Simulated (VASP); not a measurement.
# CuO (C2/c) in VASP: notebook, part 2 of 2

VASP 6.6.1. Earlier steps stand in the parts before.

### Step 4. Relaxation of cell and atoms, PBEsol, target pressure 30 GPa, at which the enthalpy is minimised

This run uses another cell than the first one, of 10.13 Å³/atom.

Input file INCAR:

```
SYSTEM = CuO
PREC = Accurate
ENCUT = 800
EDIFF = 1E-7
ISMEAR = -1
SIGMA = 0.05
LREAL = .False.
LASPH = .True.
NELM = 300
ALGO = All
ISIF = 3
LWAVE = .False.
LCHARG = .False.
GGA = PS
IBRION = 2
NSW = 80
EDIFFG = -0.005
PSTRESS = 300.0
GGA_COMPAT = .False.
NELMIN = 4
ISEARCH = 1
KPAR = 4
```

Input file KPOINTS:

```
Automatic mesh
0
Gamma
  10 10 5
  0 0 0
```

Input file POSCAR:

```
CuO
1.0
    2.3418500000     -1.7113000000      0.0000000000
    2.3418500000      1.7113000000      0.0000000000
   -0.8500274268      0.0000000000      5.0578693947
Cu O
2 2
Direct
    0.5000000000      0.0000000000      0.5000000000
    0.0000000000      0.5000000000      0.0000000000
    0.4184000000      0.5816000000      0.7500000000
    0.5816000000      0.4184000000      0.2500000000
```

Potentials or basis: VASP PAW PBE potentials, release 64 (Cu, O).

On the command line:

```sh
$ cat potpaw_PBE.64/Cu/POTCAR potpaw_PBE.64/O/POTCAR > POTCAR
$ mpirun -np 4 vasp_std > vasp.out
```

OUTCAR:

```text
SYSTEM = CuO
   PREC = Accurate
   ENCUT = 800
   EDIFF = 1E-7
   ISMEAR = -1
   LREAL = .False.
   LASPH = .True.
   NELM = 300
   ISIF = 3
   GGA = PS
   IBRION = 2
   NSW = 80
   EDIFFG = -0.005
   PSTRESS = 300.0
   NELMIN = 4

 ion  position               nearest neighbor table
   1  0.500  0.000  0.500-   3 1.95   4 1.95   4 1.96   3 1.96
   2  0.000  0.500  0.000-   4 1.95   3 1.95   4 1.96   3 1.96
   3  0.418  0.582  0.750-   2 1.95   1 1.95   2 1.96   1 1.96
   4  0.582  0.418  0.250-   1 1.95   2 1.95   2 1.96   1 1.96

  LATTYP: Found a base centered monoclinic cell.
 ALAT       =     4.6837000000
 B/A-ratio  =     0.7307470589
 C/A-ratio  =     1.0950317057
 COS(beta)  =    -0.1657361228

  Lattice vectors:

 A1 = (   2.3418500000,  -1.7113000000,   0.0000000000)
 A2 = (   2.3418500000,   1.7113000000,   0.0000000000)
 A3 = (  -0.8500274268,   0.0000000000,   5.0578693947)

Analysis of symmetry for initial positions (statically):
=====================================================================
 Subroutine PRICEL returns:
 Original cell was already a primitive cell.

 Routine SETGRP: Setting up the symmetry group for a
 base centered monoclinic supercell.

 Subroutine GETGRP returns: Found  4 space group operations
 (whereof  2 operations were pure point group operations)
 out of a pool of  4 trial point group operations.

The static configuration has the point symmetry S_2 .
 The point group associated with its full space group is C_2h.

Analysis of symmetry for dynamics (positions and initial velocities):
=====================================================================
 Subroutine PRICEL returns:
 Original cell was already a primitive cell.

 Routine SETGRP: Setting up the symmetry group for a
 base centered monoclinic supercell.

 Subroutine GETGRP returns: Found  4 space group operations
 (whereof  2 operations were pure point group operations)
 out of a pool of  4 trial point group operations.

The dynamic configuration has the point symmetry S_2 .
 The point group associated with its full space group is C_2h.

[... 135 lines left out ...]
  energy-cutoff  :      800.00
  volume of cell :       40.54
 maximum number of plane-waves:      2099
   NGX = 13   NGY = 13   NGZ = 23

--------------------------------------- Ionic step        1  -------------------------------------------

 number of electron      34.0000002 magnetization

 Free energy of the ion-electron system (eV)
  ---------------------------------------------------
  ext. energy  EPLUGINS =         0.00000000
  ---------------------------------------------------
  free energy    TOTEN  =       -21.36010967 eV

  energy without entropy =      -21.34079735  energy(sigma->0) =      -21.35045351

------------------------ aborting loop because EDIFF is reached ----------------------------------------

  FORCE on cell =-STRESS in cart. coord.  units (eV):
  Direction    XX          YY          ZZ          XY          YZ          ZX
  --------------------------------------------------------------------------------------
  -------------------------------------------------------------------------------------
  Total       -0.6155171      0.0373283     -0.9388574      0.0000000      0.0000000     -0.1454878
  in kB      -24.3258429      1.4752493    -37.1045685      0.0000000      0.0000000     -5.7498191
  external PRESSURE =    -319.9850540 kB  Pullay stress =     300.0000000 kB
[... 27 lines left out ...]
--------------------------------------- Ionic step        2  -------------------------------------------

 number of electron      34.0000005 magnetization

 E-fermi :  10.6109     XC(G=0): -14.0374

 val. band max:       10.6057409945   @ k =   0.0000   0.0000   0.4000
 cond. band min:      10.6176191465   @ k =   0.5000  -0.0000   0.4000
 fundamental gap:      0.0118781520
 Fermi energy:        10.6109045650

 k-point     1 :       0.0000    0.0000    0.0000
  band No.  band energies     occupation
      1     -12.9423      2.00000
      2     -10.4352      2.00000
      3      -1.3981      2.00000
      4       2.0768      2.00000
      5       2.5558      2.00000
      6       5.1678      2.00000
[... 642 lines left out ...]
  energy  without entropy=      -21.0101563137  energy(sigma->0) =      -21.01887173

  enthalpy is  TOTEN    =       -14.3238326065 eV   P V=        6.7037545467

[... ionic steps 4 to 48 ...]

--------------------------------------- Ionic step       49  -------------------------------------------

 number of electron      34.0000005 magnetization

------------------------ aborting loop because EDIFF is reached ----------------------------------------
[... 75 lines left out ...]
--------------------------------------- Ionic step       51  -------------------------------------------

 number of electron      34.0000005 magnetization

 Free energy of the ion-electron system (eV)
  ---------------------------------------------------
  ext. energy  EPLUGINS =         0.00000000
  ---------------------------------------------------
  free energy    TOTEN  =       -20.70922613 eV

  energy without entropy =      -20.69341054  energy(sigma->0) =      -20.70131833

 E-fermi :   8.2607     XC(G=0): -13.5132

 val. band max:        8.2565844408   @ k =  -0.4000  -0.4000   0.4000
 cond. band min:       8.2686846022   @ k =   0.5000  -0.0000   0.2000
 fundamental gap:      0.0121001614
 Fermi energy:         8.2607221088

 k-point     1 :       0.0000    0.0000    0.0000
  band No.  band energies     occupation
      1     -12.8689      2.00000
      2     -11.0982      2.00000
      3      -1.0041      2.00000
      4       2.0621      2.00000
      5       2.1192      2.00000
      6       5.0063      2.00000
[... 602 lines left out ...]
  energy  without entropy=      -20.6934105268  energy(sigma->0) =      -20.70131833

  enthalpy is  TOTEN    =       -14.5387552924 eV   P V=        6.1704708353

 reached required accuracy - stopping structural energy minimisation
```

OSZICAR:

```text
N       E                     dE             d eps       ncg     rms           ort
DAV:   1     0.346409500410E+03    0.34641E+03   -0.23060E+04  2961   0.371E+03
DAV:   2     0.273009034627E+02   -0.31911E+03   -0.30388E+03  2961   0.514E+02
DAV:   3    -0.247568157964E+02   -0.52058E+02   -0.49251E+02  2961   0.220E+02
[... 659 lines left out ...]
  46 F= -.14538720E+02 E0= -.14530820E+02  d E =-.451504E-04
       N       E                     dE             d eps       ncg     rms           ort
SDA:   1    -0.207063917183E+02    0.10913E-02    0.00000E+00  2961   0.652E-03   0.000E+00
CGA:   2    -0.207065252848E+02   -0.13357E-03   -0.13358E-03  2961   0.568E-03   0.422E-06
CGA:   3    -0.207066096960E+02   -0.84411E-04   -0.84494E-04  2961   0.120E-03   0.812E-06
CGA:   4    -0.207066353912E+02   -0.25695E-04   -0.25700E-04  2961   0.110E-04   0.249E-06
CGA:   5    -0.207066386813E+02   -0.32
```

It took 24 min on 4 MPI ranks of Intel Xeon Platinum 8488C (Sapphire Rapids), shared host; peak memory 0.56 GiB.

What came out:

| Property | Result |
| --- | --- |
| Free energy | -20.7092 eV |
| Relaxed volume | 8.24 Å³/atom |
| Relaxed cell | a = 2.815 Å, b = 2.815 Å, c = 4.940 Å, α = 105.15°, β = 105.15°, γ = 62.11° |
| Space group after relaxing (to 0.1 Å) | C2/c (No. 15) |
| Energy change on relaxing (the run minimises the enthalpy) | +162.7 meV/atom |
| Ionic steps | 51 |
| Pressure after relaxing | 29.9 GPa |
| Band gap on the k mesh | zero (bands 17 and 18 overlap by 0.92 eV) |

Forces in eV/Å, atoms in the order of the input:
```
Cu   0.000  0.000  0.000
Cu   0.000  0.000  0.000
O    0.000  0.002  0.000
O    0.000 -0.002  0.000
```

The path:
| step | energy change (eV) | largest force (eV/Å) | pressure (GPa) | volume (Å³) |
| --- | --- | --- | --- | --- |
| 1 | 0.0000 | 0.3213 | -2.00 | 40.54 |
| 3 | 0.3325 | 0.2054 | 27.89 | 35.80 |
| 5 | 0.3804 | 0.2448 | 30.20 | 35.54 |
| 7 | 0.4692 | 0.6660 | 31.56 | 34.71 |
| 9 | 0.3973 | 0.1169 | 22.74 | 34.86 |
| 11 | 0.6094 | 0.0098 | 30.00 | 33.54 |
| 13 | 0.6095 | 0.0982 | 31.56 | 33.40 |
| 15 | 0.5825 | 0.2184 | 31.14 | 33.42 |
| 17 | 0.5462 | 0.1478 | 29.13 | 33.60 |
| 19 | 0.5823 | 0.0168 | 30.42 | 33.40 |
| 21 | 0.5706 | 0.0633 | 30.04 | 33.45 |
| 23 | 0.6507 | 0.0943 | 32.84 | 33.00 |
| 25 | 0.6482 | 0.0882 | 32.50 | 33.00 |
| 27 | 0.6395 | 0.0631 | 30.99 | 33.03 |
| 29 | 0.6357 | 0.0448 | 30.03 | 33.05 |
| 31 | 0.6335 | 0.0219 | 29.81 | 33.05 |
| 33 | 0.6431 | 0.0064 | 30.13 | 33.00 |
| 35 | 0.6467 | 0.0014 | 30.25 | 32.98 |
| 37 | 0.6449 | 0.0143 | 30.07 | 32.99 |
| 39 | 0.6400 | 0.0077 | 29.75 | 33.01 |
| 41 | 0.6422 | 0.0048 | 29.80 | 33.00 |
| 43 | 0.6525 | 0.0060 | 30.13 | 32.95 |
| 45 | 0.6495 | 0.0005 | 30.03 | 32.96 |
| 47 | 0.6535 | 0.0080 | 30.16 | 32.94 |
| 49 | 0.6508 | 0.0076 | 29.98 | 32.95 |
| 51 | 0.6509 | 0.0023 | 29.95 | 32.95 |

Final structure:
```cif
data_structure
_symmetry_space_group_name_H-M 'P 1'
_symmetry_Int_Tables_number 1
_cell_length_a 2.8153
_cell_length_b 2.8153
_cell_length_c 4.9398
_cell_angle_alpha 105.153
_cell_angle_beta 105.153
_cell_angle_gamma 62.112
_cell_volume 32.95
loop_
_atom_site_label
_atom_site_type_symbol
_atom_site_fract_x
_atom_site_fract_y
_atom_site_fract_z
_atom_site_occupancy
Cu1 Cu 0.50000 0.00000 0.50000 1
Cu2 Cu 0.00000 0.50000 0.00000 1
O1 O 0.31146 0.68854 0.75000 1
O2 O 0.68854 0.31146 0.25000 1
```

Caveat: the cell is relaxed towards a set pressure, so the run minimises the enthalpy, not the energy; the volume moved by over 15 % at a fixed basis, so the end points are rough; the PAW data sets were made with another functional, which shifts forces and pressure a little; semilocal functionals often make such compounds metallic where correlation or magnetic order opens a gap, which also shifts bond lengths.

### Step 5. Overview

| task | level | potentials or basis | cell | cutoff (eV) | second try | gap on the mesh (eV) | pressure (GPa) | largest force (eV/Å) |
| --- | --- | --- | --- | --- | --- | --- | --- | --- |
| single point | SVWN5 | VASP PAW PBE potentials, release 64 (Cu_sv_GW, O) | a = 2.841, b = 2.841, c = 5.024 Å, angles 97.7, 97.7, 72.3°, 4 atoms | 820 | - | none | 1.5 | 0.26 |
| single point | BLYP | VASP PAW PBE potentials, release 64 (Cu_sv_GW, O) | a = 2.841, b = 2.841, c = 5.024 Å, angles 97.7, 97.7, 72.3°, 4 atoms | 820 | - | none | 26.5 | 0.03 |
| relaxation of cell and atoms | PBEsol | VASP PAW PBE potentials, release 64 (Cu, O) | relaxed to 30 GPa from a = 2.900, b = 2.900, c = 5.129 Å, angles 97.7, 97.7, 72.3°, 4 atoms | 800 | not_converged | none | 29.9 | - |

Alike in all rows: no spin polarisation; k mesh 10 × 10 × 5; smearing fermi-dirac 0.05 eV.

Caveats: the PAW data sets were made with another functional, which shifts forces and pressure a little; semilocal functionals often make such compounds metallic where correlation or magnetic order opens a gap, which also shifts bond lengths; the cell stands under pressure (at least some runs); the cell is relaxed towards a set pressure, so the run minimises the enthalpy, not the energy (at least some runs); the volume moved by over 15 % at a fixed basis, so the end points are rough (at least some runs).

Absolute energies hang on the potentials; compare differences alone.
